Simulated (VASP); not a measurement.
# Co2HPdO4 in VASP: relaxation of the atoms with PBEsol

Aim: the relaxation of the atoms of Co2HPdO4 with PBEsol.

All numbers are computed with VASP 6.6.1; they aren't measurements. Logs are shortened: lines on timing, memory, paths and dates and some standing lists are left out, and cuts for length are marked.

### 1 The cell of the first run

The cell holds a slab with vacuum, 8 atoms: a = 2.815 Å, b = 2.815 Å, c = 26.781 Å, α = 90.00°, β = 90.00°, γ = 120.00°.

### 2 Relaxation of the atoms, PBEsol

INCAR reads:

```
SYSTEM = Co2HPdO4
ALGO = Normal
DIPOL = 0.5 0.5 0.483
EDIFF = 1E-6
EDIFFG = -0.03
ENCUT = 520
GGA = PS
IBRION = 2
IDIPOL = 3
ISIF = 2
ISMEAR = 0
KPAR = 2
LASPH = .TRUE.
LCHARG = .FALSE.
LDIPOL = .TRUE.
LREAL = .FALSE.
LWAVE = .FALSE.
NELM = 80
NSW = 90
PREC = Accurate
SIGMA = 0.1
```

KPOINTS reads:

```
k-points
0
G
  12 12 1
  0 0 0
```

POSCAR reads:

```
Co2HPdO4
1.0
    2.8149341055      0.0000000000      0.0000000000
   -1.4074670527      2.4378044453      0.0000000000
    0.0000000000      0.0000000000     26.7806301527
O Co Pd H
4 2 1 1
Selective dynamics
Direct
    0.0000000000      0.0000000000      0.3173935771  F F F
    0.6666666667      0.3333333333      0.3885818984  F F F
    0.6666666667      0.3333333333      0.5366390523  T T T
    0.3333333333      0.6666666667      0.6059737673  T T T
    0.3333333333      0.6666666667      0.3529877377  F F F
    0.0000000000      0.0000000000      0.5731669845  T T T
    0.6666666667      0.3333333333      0.4625774266  T T T
    0.8333333333      0.6666666667      0.6238971693  T T T
```

Potentials or basis: VASP PAW PBE potentials, release 64 (O, Co, Pd, H).

The run is started by

```sh
$ cat potpaw_PBE.64/O/POTCAR potpaw_PBE.64/Co/POTCAR potpaw_PBE.64/Pd/POTCAR potpaw_PBE.64/H/POTCAR > POTCAR
$ mpirun -np 2 vasp_std > vasp.out
```

OUTCAR:

```text
SYSTEM = Co2HPdO4
   EDIFF = 1E-6
   EDIFFG = -0.03
   ENCUT = 520
   GGA = PS
   IBRION = 2
   ISIF = 2
   ISMEAR = 0
   LASPH = .TRUE.
   LREAL = .FALSE.
   NELM = 80
   NSW = 90
   PREC = Accurate

 ion  position               nearest neighbor table
   1  0.000  0.000  0.317-   5 1.88   5 1.88   5 1.88
   2  0.667  0.333  0.389-   5 1.88   5 1.88   5 1.88   7 1.98
   3  0.667  0.333  0.537-   6 1.90   6 1.90   6 1.90   7 1.98
   4  0.333  0.667  0.606-   6 1.85   6 1.85   6 1.85
   5  0.333  0.667  0.353-   1 1.88   1 1.88   1 1.88   2 1.88   2 1.88   2 1.88
   6  0.000  0.000  0.573-   8 1.58   4 1.85   4 1.85   4 1.85   3 1.90   3 1.90   3 1.90
   7  0.667  0.333  0.463-   2 1.98   3 1.98
   8  0.833  0.667  0.624-   6 1.58

  LATTYP: Found a hexagonal cell.
 ALAT       =     2.8149341055
 C/A-ratio  =     9.5137680489

  Lattice vectors:

 A1 = (   2.8149341055,   0.0000000000,   0.0000000000)
 A2 = (  -1.4074670527,   2.4378044453,   0.0000000000)
 A3 = (   0.0000000000,   0.0000000000,  26.7806301527)

Analysis of symmetry for initial positions (statically):
=====================================================================
 Subroutine PRICEL returns:
 Original cell was already a primitive cell.

 Routine SETGRP: Setting up the symmetry group for a
 hexagonal supercell.

 Subroutine GETGRP returns: Found  2 space group operations
 (whereof  2 operations were pure point group operations)
 out of a pool of 24 trial point group operations.

The static configuration has the point symmetry C_1h.

Analysis of symmetry for dynamics (positions and initial velocities):
=====================================================================
 Subroutine PRICEL returns:
 Original cell was already a primitive cell.

 Routine SETGRP: Setting up the symmetry group for a
 hexagonal supercell.

 Subroutine GETGRP returns: Found  2 space group operations
 (whereof  2 operations were pure point group operations)
 out of a pool of 24 trial point group operations.

The dynamic configuration has the point symmetry C_1h.

Analysis of constrained symmetry for selective dynamics:
=====================================================================
 Subroutine PRICEL returns:
 Original cell was already a primitive cell.

 Routine SETGRP: Setting up the symmetry group for a
 hexagonal supercell.

 Subroutine GETGRP returns: Found  2 space group operations
 (whereof  2 operations were pure point group operations)
 out of a pool of 24 trial point group operations.

The constrained configuration has the point symmetry C_1h.

 Subroutine INISYM returns: Found  2 space group operations
 (whereof  2 operations are pure point group operations),
 and found     1 'primitive' translations

----------------------------------------------------------------------------------------

                                     Primitive cell

  volume of cell :     183.7756

  direct lattice vectors                    reciprocal lattice vectors
     2.814934105  0.000000000  0.000000000     0.355248103  0.205102588  0.000000000
    -1.407467053  2.437804445  0.000000000     0.000000000  0.410205175  0.000000000
     0.000000000  0.000000000 26.780630153     0.000000000  0.000000000  0.037340421

  length of vectors
     2.814934105  2.814934105 26.780630153     0.410205175  0.410205175  0.037340421

  position of ions in fractional coordinates (direct lattice)
     0.000000000  0.000000000  0.317393577
     0.666666667  0.333333333  0.388581898
     0.666666667  0.333333333  0.536639052
     0.333333333  0.666666667  0.605973767
     0.333333333  0.666666667  0.352987738
     0.000000000  0.000000000  0.573166984
     0.666666667  0.333333333  0.462577427
     0.833333333  0.666666667  0.623897169

  ion indices of the primitive-cell ions
   primitive index   ion index
                 1           1
                 2           2
                 3           3
                 4           4
                 5           5
[... 28 lines left out ...]
 Found     43 irreducible k-points:

 Following reciprocal coordinates:
            Coordinates               Weight
  0.000000  0.000000  0.000000      1.000000
  0.083333 -0.000000  0.000000      4.000000
  0.000000  0.083333  0.000000      2.000000
  0.166667  0.000000  0.000000      4.000000
  0.000000  0.166667  0.000000      2.000000
  0.250000  0.000000  0.000000      4.000000
[... 16 lines left out ...]
 -0.083333  0.416667  0.000000      4.000000
 -0.416667  0.333333  0.000000      4.000000
 [... further k-points ...]
   k-points           NKPTS =     43   k-points in BZ     NKDIM =     43   number of bands    NBANDS=     31
   number of dos      NEDOS =    301   number of ions     NIONS =      8
   total plane-waves  NPLWV = 115200
   dimension x,y,z NGX =    24 NGY =   24 NGZ =  200
   dimension x,y,z NGXF=    48 NGYF=   48 NGZF=  400
   ions per type =               4   2   1   1
   NGX,Y,Z   is equivalent  to a cutoff of  14.17, 14.17, 12.42 a.u.
   NGXF,Y,Z  is equivalent  to a cutoff of  28.35, 28.35, 24.83 a.u.
 SYSTEM =  Co2HPdO4
   PREC   = accura    normal or accurate (medium, high low for compatibility)
   ISTART =      0    job   : 0-new  1-cont  2-samecut
   ICHARG =      2    charge: 1-file 2-atom 10-const
   ISPIN  =      1    spin polarized calculation?
   LNONCOLLINEAR =      F non collinear calculations
   LSORBIT =      F    spin-orbit coupling
   LASPH  =      T    aspherical Exc in radial PAW
   ENCUT  =  520.0 eV  38.22 Ry    6.18 a.u.   5.23  5.23 49.79*2*pi/ulx,y,z
   NELM   =     80;   NELMIN=  2; NELMDL= -5     # of ELM steps
   EDIFF  = 0.1E-05   stopping-criterion for ELM
   LREAL  =      F    real-space projection
   EDIFFG = -.3E-01   stopping-criterion for IOM
   NSW    =     90    number of steps for IOM
   IBRION =      2    ionic relax: 0-MD 1-quasi-New 2-CG
   NFREE  =      1    steps in history (QN), initial steepest desc. (CG)
   ISIF   =      2    stress and relaxation
   ISYM   =      2    0-nonsym 1-usesym 2-fastsym
   POTIM  = 0.5000    time-step for ionic-motion
   TEBEG  =    0.0;   TEEND  =   0.0 temperature during run
   PSTRESS=    0.0 pullay stress
   NELECT =      53.0000    total number of electrons
   NUPDOWN=      -1.0000    fix difference up-down
   EMIN   =  10.00;   EMAX   =-10.00  energy-range for DOS
   EFERMI =   0.00;   METHOD = LEGACY
   ISMEAR =     0;   SIGMA  =   0.10  broadening in eV -4-tet -1-fermi 0-gaus
   EFERMI_NEDOS =   21; number of points for ismear=-14 and -15
   IALGO  =     38    algorithm
   IMIX   =      4    mixing-type and parameters
     AMIX     =   0.40;   BMIX     =  1.00
     AMIX_MAG =   1.60;   BMIX_MAG =  1.00
  volume/ion in A,a.u.               =      22.97       155.02
  Fermi-wavevector in a.u.,A,eV,Ry     =   1.081610  2.043947 15.917196  1.169881
  Thomas-Fermi vector in A             =   2.217631
   LORBIT       =      0    0 simple, 1 ext, 2 COOP (PROOUT), +10 PAW based schemes
   GGA     = PS    functional components
   LHFCALC =     F    Hartree Fock is set to
   AEXX    =    0.0000 exact exchange contribution
   IVDW    =     0    specifies the selected vdW correction
   LEPSILON=     F    determine dielectric tensor
   LRPA    =     F    only Hartree local field effects (RPA)
 conjugate gradient relaxation of ions
 non-spin polarized calculation
 Gauss-broadening in eV      SIGMA  =   0.10
  energy-cutoff  :      520.00
  volume of cell :      183.78
 maximum number of plane-waves:      4975
 NGX is ok and might be reduce to    24

 dipolmoment           0.000000      0.000000      0.022761 electrons x Angstroem

--------------------------------------- Ionic step        1  -------------------------------------------

 number of electron      53.0000010 magnetization

 Free energy of the ion-electron system (eV)
  ---------------------------------------------------
  ext. energy  EPLUGINS =         0.00000000
  ---------------------------------------------------
  free energy    TOTEN  =       -50.53723418 eV

  energy without entropy =      -50.50578367  energy(sigma->0) =      -50.52150892

------------------------ aborting loop because EDIFF is reached ----------------------------------------

  FORCE on cell =-STRESS in cart. coord.  units (eV):
  Direction    XX          YY          ZZ          XY          YZ          ZX
  --------------------------------------------------------------------------------------
  -------------------------------------------------------------------------------------
  Total        2.3356217      2.5956368      1.8078957      0.0000000     -0.4782193     -0.0000000
  in kB       20.3622233     22.6290655     15.7614463      0.0000000     -4.1691714     -0.0000000
  external PRESSURE =      19.5842450 kB  Pullay stress =       0.0000000 kB
[... 107 lines left out ...]
  FREE ENERGIE OF THE ION-ELECTRON SYSTEM (eV)
  ---------------------------------------------------
  free  energy   TOTEN  =       -51.0016530776 eV

  energy  without entropy=      -50.9695437656  energy(sigma->0) =      -50.98559842

[... ionic steps 4 to 21 ...]

--------------------------------------- Ionic step       22  -------------------------------------------

 number of electron      53.0000006 magnetization

------------------------ aborting loop because EDIFF is reached ----------------------------------------
[... 79 lines left out ...]
--------------------------------------- Ionic step       24  -------------------------------------------

 number of electron      53.0000006 magnetization

 dipolmoment           0.000000      0.000000     -0.122845 electrons x Angstroem

 Free energy of the ion-electron system (eV)
  ---------------------------------------------------
  ext. energy  EPLUGINS =         0.00000000
  ---------------------------------------------------
  free energy    TOTEN  =       -51.13684381 eV

  energy without entropy =      -51.10424063  energy(sigma->0) =      -51.12054222

 E-fermi :  -0.9929     XC(G=0):  -5.2038

 val. band max:       -0.9938782301   @ k =   0.0000   0.1667   0.0000
 cond. band min:      -0.9880103690   @ k =  -0.4167   0.3333   0.0000
 fundamental gap:      0.0058678611
 Fermi energy:        -0.9928646304

 k-point     1 :       0.0000    0.0000    0.0000
  band No.  band energies     occupation
      1     -22.4866      2.00000
      2     -21.4348      2.00000
      3     -21.2048      2.00000
      4     -18.9922      2.00000
      5      -9.6016      2.00000
      6      -8.0547      2.00000
[... 805 lines left out ...]
     30       0.5382      0.00000
     31       1.1557      0.00000

 [... further k-points ...]

------------------------ aborting loop because EDIFF is reached ----------------------------------------

 vacuum level on the upper side and lower side of the slab       (xc-potential included)        -1.595         1.580

  FORCE on cell =-STRESS in cart. coord.  units (eV):
  Direction    XX          YY          ZZ          XY          YZ          ZX
  --------------------------------------------------------------------------------------
  -------------------------------------------------------------------------------------
  Total       -6.9289068      0.0874706     -0.7117525      0.0000000     -0.1197214     -0.0000000
  in kB      -60.4070198      0.7625792     -6.2051418      0.0000000     -1.0437448     -0.0000000
  external PRESSURE =     -21.9498608 kB  Pullay stress =       0.0000000 kB
[... 23 lines left out ...]
  FREE ENERGIE OF THE ION-ELECTRON SYSTEM (eV)
  ---------------------------------------------------
  free  energy   TOTEN  =       -51.1368438083 eV

  energy  without entropy=      -51.1042406253  energy(sigma->0) =      -51.12054222

 reached required accuracy - stopping structural energy minimisation

 vacuum level on the upper side and lower side of the slab         3.454         6.692
```

Run time: 29 min. Hardware: 2 MPI ranks of AMD EPYC 9R45 (Zen 5), shared host; peak memory 0.5 GiB.

What came out:

* Free energy: -51.1368 eV
* Energy gained by relaxing: 75.0 meV/atom
* Ionic steps: 24
* Band gap on the k mesh: zero (an odd number of electrons rules out a gap without spin polarisation)

Step by step:
```
step  energy change (eV)  largest force on free atoms (eV/Å)  pressure (GPa)
   1              0.0000                              3.3179            1.96
   2             -0.4615                              1.6887            0.35
   3             -0.4644                              1.5175            0.40
   4             -0.5388                              0.6358           -0.49
   5             -0.5401                              0.5609           -0.43
   6             -0.5557                              0.3378           -0.61
   7             -0.5559                              0.3384           -0.65
   8             -0.5646                              0.2673           -0.78
   9             -0.5776                              0.2367           -1.16
  10             -0.5857                              0.2418           -1.39
  11             -0.5870                              0.3760           -1.50
  12             -0.5911                              0.2561           -1.64
  13             -0.5945                              0.1546           -1.90
  14             -0.5959                              0.1100           -1.89
  15             -0.5964                              0.1268           -1.90
  16             -0.5973                              0.0917           -1.94
  17             -0.5978                              0.0770           -1.97
  18             -0.5978                              0.0873           -1.97
  19             -0.5984                              0.0542           -2.01
  20             -0.5985                              0.0542           -2.02
  21             -0.5990                              0.0404           -2.08
  22             -0.5995                              0.0362           -2.17
  23             -0.5996                              0.0442           -2.20
  24             -0.5996                              0.0289           -2.19
```

Final structure:
```yaml
crystal:
  lattice:
    - [2.81493, 0.00000, 0.00000]
    - [-1.40747, 2.43780, 0.00000]
    - [0.00000, 0.00000, 26.78063]
  atoms:
    - { symbol: O, position: [0.00000, 0.00000, 0.31739] }
    - { symbol: O, position: [0.66667, 0.33333, 0.38858] }
    - { symbol: O, position: [0.68092, 0.36184, 0.53720] }
    - { symbol: O, position: [0.31476, 0.62952, 0.61886] }
    - { symbol: Co, position: [0.33333, 0.66667, 0.35299] }
    - { symbol: Co, position: [0.01382, 0.02764, 0.57142] }
    - { symbol: Pd, position: [0.67240, 0.34479, 0.46252] }
    - { symbol: H, position: [0.81685, 0.63370, 0.63047] }
```

Caveat: the PAW data sets were made with another functional, which shifts forces and pressure a little; an odd number of electrons without spin polarisation forces a metal; a magnetic or distorted state may lie lower; the run has no spin polarisation; semilocal functionals often make such compounds metallic where correlation or magnetic order opens a gap, which also shifts bond lengths.
